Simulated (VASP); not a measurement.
# Si16O (a cell with a defect) in VASP: further runs, part 2 of 2

VASP 6.6.1. The steps go on from the part before.

### 3 Single point, PBE, collinear spin, zero start

File INCAR:

```
  PREC = Accurate
  ENCUT = 520
  EDIFF = 1E-6
  ISMEAR = -1
  SIGMA = 0.02
  LREAL = Auto
  LASPH = True
  NELM = 150
  ALGO = Normal
  ISIF = 2
  LWAVE = False
  LCHARG = True
  ISPIN = 2
  MAGMOM = 0 0 0 0 0 0 0 0 0 0 0 0 0 0 0 0 0
  LORBIT = 11
  GGA = PE
  LELF = True
  LVHAR = True
  NBANDS = 53
```

File KPOINTS:

```
Automatic mesh
0
Gamma
  2 2 2
```

File POSCAR:

```
Si16O
1.0
    0.0000000000      5.4300000000      5.4300000000
    5.4300000000      0.0000000000      5.4300000000
    5.4300000000      5.4300000000      0.0000000000
Si O
16 1
Direct
    0.0081583794     -0.0091528545     -0.0191160221
    0.1974769797      0.1013812155      0.0831675875
   -0.0634714549      0.0024217311      0.4690699816
    0.0124309392      0.1551012891      0.6411602210
   -0.0019705341      0.5157826888     -0.0380110497
    0.1213167587      0.6225322284      0.1134346225
   -0.0448618785      0.5256906077      0.4869060773
    0.1675230203      0.5880755064      0.5652762431
    0.5674125230     -0.0066022099     -0.0498434622
    0.6492633517      0.1369060773      0.0953222836
    0.4255064457      0.0146777164      0.4625782689
    0.5647421731      0.1075414365      0.5678913444
    0.4952762431      0.5014640884      0.0088674033
    0.6183517495      0.6125138122      0.1376335175
    0.5210036832      0.4406537753      0.5228268877
    0.5675138122      0.6463904236      0.6544567219
    0.2665285451      0.7815561694      0.3696040516
```

Potentials or basis: VASP PAW PBE potentials, release 64 (Si, O).

Launch:

```console
$ cat potpaw_PBE.64/Si/POTCAR potpaw_PBE.64/O/POTCAR > POTCAR
$ mpirun -np 1 vasp_std > vasp.out
```

OUTCAR:

```text
PREC = Accurate
   ENCUT = 520
   EDIFF = 1E-6
   ISMEAR = -1
   LREAL = Auto
   LASPH = True
   NELM = 150
   ISIF = 2
   ISPIN = 2
   LORBIT = 11
   GGA = PE

 ion  position               nearest neighbor table
   1  0.008  0.991  0.981-   4 2.25  10 2.26   6 2.31   2 2.55
   2  0.197  0.101  0.083-   9 2.32  17 2.37   1 2.55   3 2.59   5 2.63
   3  0.937  0.002  0.469-  17 2.22  12 2.35   4 2.54   2 2.59   8 2.67
   4  0.012  0.155  0.641-   1 2.25   7 2.37   3 2.54  11 2.61
   5  0.998  0.516  0.962-   6 2.40  14 2.40   8 2.52   2 2.63
   6  0.121  0.623  0.113-   1 2.31  13 2.35   7 2.36   5 2.40
   7  0.955  0.526  0.487-   8 2.30   6 2.36   4 2.37  16 2.45
   8  0.168  0.588  0.565-  17 1.67  15 2.27   7 2.30   5 2.52   3 2.67
   9  0.567  0.993  0.950-   2 2.32  10 2.34  14 2.45  12 2.62
  10  0.649  0.137  0.095-   1 2.26  13 2.30   9 2.34  11 2.43
  11  0.426  0.015  0.463-  12 2.12  16 2.39  10 2.43   4 2.61
  12  0.565  0.108  0.568-  11 2.12  15 2.27   3 2.35   9 2.62
  13  0.495  0.501  0.009-  16 2.24  14 2.28  10 2.30   6 2.35
  14  0.618  0.613  0.138-  13 2.28   5 2.40  15 2.43   9 2.45  17 2.48
  15  0.521  0.441  0.523-  12 2.27   8 2.27  14 2.43  17 2.48  16 2.48
  16  0.568  0.646  0.654-  13 2.24  11 2.39   7 2.45  15 2.48
  17  0.267  0.782  0.370-   8 1.67   3 2.22   2 2.37  14 2.48  15 2.48

  LATTYP: Found a face centered cubic cell.
 ALAT       =    10.8600000000

  Lattice vectors:

 A1 = (   0.0000000000,   5.4300000000,   5.4300000000)
 A2 = (   5.4300000000,   0.0000000000,   5.4300000000)
 A3 = (   5.4300000000,   5.4300000000,   0.0000000000)

Analysis of symmetry for initial positions (statically):
=====================================================================
 Subroutine PRICEL returns:
 Original cell was already a primitive cell.

 Routine SETGRP: Setting up the symmetry group for a
 face centered cubic supercell.

 Subroutine GETGRP returns: Found  1 space group operations
 (whereof  1 operations were pure point group operations)
 out of a pool of 48 trial point group operations.

The static configuration has the point symmetry C_1 .

Analysis of symmetry for dynamics (positions and initial velocities):
=====================================================================
 Subroutine PRICEL returns:
 Original cell was already a primitive cell.

 Routine SETGRP: Setting up the symmetry group for a
 face centered cubic supercell.

 Subroutine GETGRP returns: Found  1 space group operations
 (whereof  1 operations were pure point group operations)
 out of a pool of 48 trial point group operations.

The dynamic configuration has the point symmetry C_1 .

Analysis of structural, dynamic, and magnetic symmetry:
=====================================================================
 Subroutine PRICEL returns:
 Original cell was already a primitive cell.

 Routine SETGRP: Setting up the symmetry group for a
 face centered cubic supercell.

 Subroutine GETGRP returns: Found  1 space group operations
 (whereof  1 operations were pure point group operations)
 out of a pool of 48 trial point group operations.

The overall configuration has the point symmetry C_1 .

 Subroutine INISYM returns: Found  1 space group operations
 (whereof  1 operations are pure point group operations),
 and found     1 'primitive' translations

----------------------------------------------------------------------------------------

                                     Primitive cell

  volume of cell :     320.2060

[... 117 lines left out ...]
   EFERMI_NEDOS =   21; number of points for ismear=-14 and -15
   IALGO  =     38    algorithm
   IMIX   =      4    mixing-type and parameters
     AMIX     =   0.40;   BMIX     =  1.00
     AMIX_MAG =   1.60;   BMIX_MAG =  1.00
  volume/ion in A,a.u.               =      18.84       127.11
  Fermi-wavevector in a.u.,A,eV,Ry     =   0.986199  1.863645 13.232857  0.972588
  Thomas-Fermi vector in A             =   2.117562
   LORBIT       =     11    0 simple, 1 ext, 2 COOP (PROOUT), +10 PAW based schemes
   GGA     = PE    functional components
   LHFCALC =     F    Hartree Fock is set to
   AEXX    =    0.0000 exact exchange contribution
   IVDW    =     0    specifies the selected vdW correction
   LEPSILON=     F    determine dielectric tensor
   LRPA    =     F    only Hartree local field effects (RPA)
 spin polarized calculation
  energy-cutoff  :      520.00
  volume of cell :      320.21
 maximum number of plane-waves:      8646
 NGX is ok and might be reduce to    60

 number of electron      69.9999998 magnetization      -0.0000626

 number of electron      69.9999998 magnetization       0.0000025

 Free energy of the ion-electron system (eV)
  ---------------------------------------------------
  ext. energy  EPLUGINS =         0.00000000
  ---------------------------------------------------
  free energy    TOTEN  =       -87.51266563 eV

  energy without entropy =      -87.50697478  energy(sigma->0) =      -87.50982021

 E-fermi :   6.3137     XC(G=0):  -9.6303

 val. band max:        6.2914569658   @ k =   0.5000   0.5000   0.5000
 cond. band min:       6.3358819727   @ k =   0.0000   0.0000   0.0000
 fundamental gap:      0.0444250070
 Fermi energy:         6.3136752286

 spin component 1

 k-point     1 :       0.0000    0.0000    0.0000
  band No.  band energies     occupation
      1     -13.6840      1.00000
      2      -5.8987      1.00000
      3      -3.9747      1.00000
      4      -3.8582      1.00000
      5      -3.6696      1.00000
      6      -3.2259      1.00000
[... 389 lines left out ...]
     46       9.9028      0.00000
     47      10.1568      0.00000
 Fermi energy:         6.3136752286

 spin component 2

 k-point     1 :       0.0000    0.0000    0.0000
  band No.  band energies     occupation
      1     -13.6840      1.00000
      2      -5.8987      1.00000
      3      -3.9747      1.00000
      4      -3.8582      1.00000
      5      -3.6696      1.00000
      6      -3.2259      1.00000
[... 389 lines left out ...]
     46       9.9028      0.00000
     47      10.1568      0.00000
 [bands above 47 left out]

------------------------ aborting loop because EDIFF is reached ----------------------------------------

  FORCE on cell =-STRESS in cart. coord.  units (eV):
  Direction    XX          YY          ZZ          XY          YZ          ZX
  --------------------------------------------------------------------------------------
  -------------------------------------------------------------------------------------
  Total        2.6602688      5.1109643      2.7385418     -0.9125357      1.4965135      3.1946842
  in kB       13.3108753     25.5731334     13.7025210     -4.5659480      7.4879295     15.9848674
  external PRESSURE =      17.5288433 kB  Pullay stress =       0.0000000 kB

 VOLUME and BASIS-vectors are now :
 -----------------------------------------------------------------------------
  energy-cutoff  :      520.00
  volume of cell :      320.21
      direct lattice vectors                 reciprocal lattice vectors
     0.000000000  5.430000000  5.430000000    -0.092081031  0.092081031  0.092081031
     5.430000000  0.000000000  5.430000000     0.092081031 -0.092081031  0.092081031
     5.430000000  5.430000000  0.000000000     0.092081031  0.092081031 -0.092081031

 POSITION                                       TOTAL-FORCE (eV/Angst)
 -----------------------------------------------------------------------------------
     10.70650      5.37050      5.42460         0.814214      1.851935      1.216496
      1.00210      1.52390      1.62280         1.343212     -2.035676     -1.332631
      2.56020      7.63240      5.09850         0.140528      0.634392      1.730102
      4.32370      3.54900      0.90970        -2.311357     -0.705518      0.841680
      8.02430     10.64290      8.22000        -0.942311      0.719154     -0.050833
      3.99630      1.27470      4.03910        -0.443013     -0.519222     -0.784745
[... 9 lines left out ...]
      7.06360      6.63530      6.59150        -1.862581     -0.741430      0.964083
      6.25080      3.45420      5.69110         0.582939     -0.997641      0.254623
 -----------------------------------------------------------------------------------
    total drift:                               -0.005879     -0.000992      0.003458

  FREE ENERGIE OF THE ION-ELECTRON SYSTEM (eV)
  ---------------------------------------------------
  free  energy   TOTEN  =       -87.5126656302 eV

  energy  without entropy=      -87.5069747799  energy(sigma->0) =      -87.50982021

 total charge

# of ion       s       p       d       tot
------------------------------------------
    1        0.750   0.957   0.000   1.706
    2        0.780   0.788   0.000   1.568
    3        0.805   0.735   0.000   1.540
    4        0.769   0.869   0.000   1.638
    5        0.774   0.843   0.000   1.617
    6        0.747   0.940   0.000   1.687
[... 9 lines left out ...]
   16        0.766   0.894   0.000   1.660
   17        1.603   3.409   0.000   5.012
--------------------------------------------------
tot         13.837  17.725   0.000  31.562

 magnetization (x)

# of ion       s       p       d       tot
------------------------------------------
    1       -0.000  -0.000   0.000  -0.000
    2        0.000   0.000   0.000   0.000
    3        0.000   0.000   0.000   0.000
    4        0.000   0.000   0.000   0.000
    5        0.000   0.000   0.000   0.000
    6       -0.000   0.000   0.000   0.000
[... 9 lines left out ...]
   16       -0.000  -0.000   0.000  -0.000
   17        0.000  -0.000   0.000  -0.000
--------------------------------------------------
tot          0.000   0.000   0.000   0.000
```

It took 3.6 min on 1 thread of Intel Xeon 6975P-C (Granite Rapids), shared host; peak memory 0.71 GiB.

Results:

| Property | Result |
| --- | --- |
| Free energy | -87.5127 eV |
| Pressure | 1.8 GPa |
| Largest force | 4.012 eV/Å |
| Band gap on the k mesh | 0.04 eV |
| Net moment | 0.00 μB per cell |
| Valence electrons inside the program's atomic spheres | Si 1.71, 1.57, 1.54, 1.64, 1.62, 1.69, 1.68, 1.66, 1.70, 1.74, 1.65, 1.67 (each value once); O 5.01 |

Forces in eV/Å, atoms in the order of the input:
```
Si   0.814  1.852  1.216
Si   1.343 -2.036 -1.333
Si   0.141  0.634  1.730
Si  -2.311 -0.706  0.842
Si  -0.942  0.719 -0.051
Si  -0.443 -0.519 -0.785
Si   0.041 -0.158 -0.623
Si   1.480  0.343 -1.357
Si  -1.005 -0.849 -0.871
Si   0.393 -0.188 -1.209
Si  -0.721 -1.816 -2.088
Si   1.664  3.374  1.394
Si   0.618 -0.017 -0.614
Si   0.435  0.642  1.248
Si  -0.228  0.464  1.282
Si  -1.863 -0.741  0.964
O    0.583 -0.998  0.255
```

Caveat: the k points lie up to 0.50 Å⁻¹ apart.

### 4 Single point, PBE, collinear spin, zero start

File INCAR:

```
SYSTEM = Si16O
PREC     = Accurate       ! precision mode
ENCUT    = 520            ! plane-wave cutoff, eV
EDIFF    = 1E-7           ! SCF threshold, eV
ISMEAR   = -1             ! smearing method
SIGMA    = 0.02           ! smearing width, eV
LREAL    = Auto         
LASPH    = .True.         ! aspherical terms in the spheres
NELM     = 150            ! most SCF steps
ALGO     = Normal         ! electronic algorithm
ISIF     = 2              ! what is computed and relaxed
LWAVE    = .False.        ! write WAVECAR
LCHARG   = .True.         ! write CHGCAR
ISPIN    = 2              ! spin polarisation
MAGMOM   = 0 0 0 0 0 0 0 0 0 0 0 0 0 0 0 0 0 ! initial moments
LORBIT   = 11             ! projections on sites
GGA      = PE             ! functional
LELF     = .True.         ! ELF
LVHAR    = .True.       
NBANDS   = 53             ! bands
```

File KPOINTS:

```
Automatic mesh
0
Gamma
  2 2 2
  0 0 0
```

File POSCAR:

```
Si16O
1.0
    0.0000000000      5.4300000000      5.4300000000
    5.4300000000      0.0000000000      5.4300000000
    5.4300000000      5.4300000000      0.0000000000
Si O
16 1
Direct
    0.0291068140      0.0036372007     -0.0164732965
    0.1565837937      0.1698250460      0.0843186004
   -0.0470257827      0.0122375691      0.4436003683
   -0.0195027624      0.1430570902      0.6516758748
    0.0194014733      0.5150184162     -0.0865101289
    0.0941896869      0.6298066298      0.0895856354
   -0.0559944751      0.5115377532      0.4691252302
    0.1485174954      0.6108931860      0.5730662983
    0.5349539595     -0.0120073665     -0.0223020258
    0.6342909761      0.1285267035      0.1191160221
    0.3661878453      0.0053591160      0.4916022099
    0.5881860037      0.0855709024      0.5973941068
    0.4717679558      0.4934254144      0.0412154696
    0.6501012891      0.6166574586      0.1305432781
    0.5339134438      0.4638950276      0.5044843462
    0.5989502762      0.6675322284      0.6029465930
    0.1812707182      0.8290976059      0.4226703499
```

Launch:

```console
$ cat potpaw_PBE.64/Si/POTCAR potpaw_PBE.64/O/POTCAR > POTCAR
$ mpirun -np 1 vasp_std > vasp.out
```

Run time: 7.4 min. Hardware: 1 thread of Intel Xeon 6975P-C (Granite Rapids), shared host; peak memory 0.71 GiB.

The run converged. Its results:

* Free energy: -87.7892 eV
* Pressure: 3.2 GPa
* Largest force: 6.160 eV/Å
* Band gap on the k mesh: 0.22 eV
* Net moment: 0.00 μB per cell
* Valence electrons inside the program's atomic spheres: Si 1.63, 1.68, 1.66, 1.78, 1.65, 1.67, 1.75, 1.62, 1.61 (each value once); O 5.28

Forces on the atoms (eV/Å):
```
Si   0.849 -0.499 -0.859
Si  -1.166 -0.012 -1.211
Si   3.237 -2.725  1.680
Si  -0.303  0.305  1.018
Si   2.904  0.404 -1.059
Si   0.297  1.205  1.061
Si  -0.503  1.355  1.699
Si  -4.811  1.532 -3.528
Si   0.166 -0.653  0.455
Si  -0.150  0.031 -0.818
Si   0.058  0.779  2.195
Si   0.559 -0.130 -0.547
Si  -0.337 -0.994  1.393
Si  -0.887 -0.979 -0.811
Si  -0.660  0.043 -1.023
Si   1.495  0.426 -2.521
O   -0.748 -0.089  2.875
```

Stress tensor (GPa, compression positive):
```
 3.67 -3.51  1.06
-3.51  3.88 -5.04
 1.06 -5.04  2.06
```

Levels at points of the mesh, in eV from the valence-band top:
Spin up:
```
           k point  band 33  band 34  band 35  band 36  band 37  band 38
(0.00, 0.00, 0.00)    -0.58    -0.09    -0.06     0.22     0.46     0.69
(0.50, 0.00, 0.00)    -0.79    -0.67    -0.07     0.65     0.89     1.11
(0.00, 0.50, 0.00)    -0.64    -0.37    -0.34     0.64     0.90     0.98
(0.00, 0.00, 0.50)    -0.83    -0.54    -0.24     0.73     0.89     1.07
(0.50, 0.50, 0.50)    -0.84    -0.75     0.00     0.48     0.64     1.14
(0.50, 0.50, 0.00)    -0.96    -0.75    -0.56     0.57     1.17     1.44
(0.00, 0.50, 0.50)    -1.12    -0.85    -0.72     1.06     1.24     1.57
(0.50, 0.00, 0.50)    -0.99    -0.89    -0.73     0.66     1.01     1.24
```
Spin down:
| k point | band 31 | band 32 | band 33 | band 34 | band 35 | band 36 | band 37 | band 38 | band 39 | band 40 |
| --- | --- | --- | --- | --- | --- | --- | --- | --- | --- | --- |
| (0.00, 0.00, 0.00) | -0.88 | -0.73 | -0.58 | -0.09 | -0.06 | 0.22 | 0.46 | 0.69 | 0.76 | 0.96 |
| (0.50, 0.00, 0.00) | -1.42 | -1.24 | -0.79 | -0.67 | -0.07 | 0.65 | 0.89 | 1.11 | 1.16 | 1.41 |
| (0.00, 0.50, 0.00) | -1.41 | -1.10 | -0.64 | -0.37 | -0.34 | 0.64 | 0.90 | 0.98 | 1.18 | 1.31 |
| (0.00, 0.00, 0.50) | -1.71 | -1.40 | -0.83 | -0.54 | -0.24 | 0.73 | 0.89 | 1.07 | 1.20 | 1.44 |
| (0.50, 0.50, 0.50) | -1.58 | -1.14 | -0.84 | -0.75 | 0.00 | 0.48 | 0.64 | 1.14 | 1.32 | 1.51 |
| (0.50, 0.50, 0.00) | -1.59 | -1.54 | -0.96 | -0.75 | -0.56 | 0.57 | 1.17 | 1.44 | 1.81 | 1.95 |
| (0.00, 0.50, 0.50) | -1.38 | -1.28 | -1.12 | -0.85 | -0.72 | 1.06 | 1.24 | 1.57 | 1.84 | 1.96 |
| (0.50, 0.00, 0.50) | -1.57 | -1.30 | -0.99 | -0.89 | -0.73 | 0.66 | 1.01 | 1.24 | 1.57 | 1.89 |

Caveat: the k points lie up to 0.50 Å⁻¹ apart.

### 5 Summary

| cell | gap on the mesh (eV) | pressure (GPa) | moment (μB) | largest force (eV/Å) |
| --- | --- | --- | --- | --- |
| as given, atomic positions A | none | 2.7 | 0.00 | 3.87 |
| as given, atomic positions B | 0.04 | 1.8 | 0.00 | 4.01 |
| as given, atomic positions C | 0.22 | 3.2 | 0.00 | 6.16 |

Alike in all rows: task single point; level PBE; potentials or basis VASP PAW PBE potentials, release 64 (Si, O); spin collinear, zero start; k mesh 2 × 2 × 2; cutoff (eV) 520; smearing fermi-dirac 0.02 eV.

Caveats: all runs use coarse meshes.

Total energies depend on the potentials used, so only differences within one code and one set of settings carry meaning.

The gap in the log of VASP goes by the Fermi energy; the results here count the filled bands.